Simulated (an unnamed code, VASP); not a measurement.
**RbSrCl3: VASP beside the unnamed code**

INCAR

```
SYSTEM = RbSrCl3
ALGO = Normal
EDIFF = 1E-6
ENCUT = 520
GGA = CA
ISIF = 2
ISMEAR = 0
LASPH = .TRUE.
LCHARG = .FALSE.
LREAL = .FALSE.
LWAVE = .FALSE.
NBANDS = 28
NELM = 80
PREC = Accurate
SIGMA = 0.05
```

KPOINTS

```
k-points
0
G
  6 6 6
  0 0 0
```

POSCAR

```
RbSrCl3
1.0
    5.3604272955      0.0000000000      0.0000000000
    0.0000000000      5.3604272955      0.0000000000
    0.0000000000      0.0000000000      6.4325127546
Rb Sr Cl
1 1 3
Direct
    0.5000000000      0.5000000000      0.5000000000
    0.0000000000      0.0000000000      0.0000000000
    0.5000000000      0.0000000000      0.0000000000
    0.0000000000      0.5000000000      0.0000000000
    0.0000000000      0.0000000000      0.5000000000
```

Input for the unnamed code:

```yaml
crystal:
  lattice:
    - [5.3604272955, 0.0, 0.0]
    - [0.0, 5.3604272955, 0.0]
    - [0.0, 0.0, 6.4325127546]
  atoms:
    - { symbol: Rb, position: [0.5, 0.5, 0.5] }
    - { symbol: Sr, position: [0.0, 0.0, 0.0] }
    - { symbol: Cl, position: [0.5, 0.0, 0.0] }
    - { symbol: Cl, position: [0.0, 0.5, 0.0] }
    - { symbol: Cl, position: [0.0, 0.0, 0.5] }
basis:
  ecutwfc: 420
kpoints:
  mp_grid: { grid: [6, 6, 6] }
hamiltonian:
  xc: lda
scf:
  occupations: { method: gaussian, width: 0.05 }
output:
  forces: true
  stress: true
  eigenvalues: true
```

Alike in both runs: task single point; functional LDA; k mesh 6 × 6 × 6; occupations gaussian, width 0.05 eV; no spin polarisation.

|  | VASP | unnamed code |
| --- | --- | --- |
| version | VASP 6.6.1 | unnamed code |
| potentials or method | VASP PAW LDA potentials, release 64 (Rb_sv, Sr_sv, Cl) | scalar-relativistic, plane waves, PAW |
| plane-wave cutoff (eV) | 520 | 420 |
| valence electrons in the cell | 40 | 40 |

|  | VASP | unnamed code | unnamed code less VASP |
| --- | --- | --- | --- |
| gap on the k mesh at the Fermi level (eV) | 4.01 | 4.00 | -0.007 |
| least direct gap on the mesh (eV) | 4.26 | 4.27 | +0.004 |
| pressure (GPa) | -0.8 | -0.9 | -0.09 |
| traceless stress, the component that is largest in VASP (GPa) | -3.61 | -3.51 | +0.103 |

LDA's correlation is that of Perdew and Zunger in VASP and of Perdew and Wang (1992) in the unnamed code.
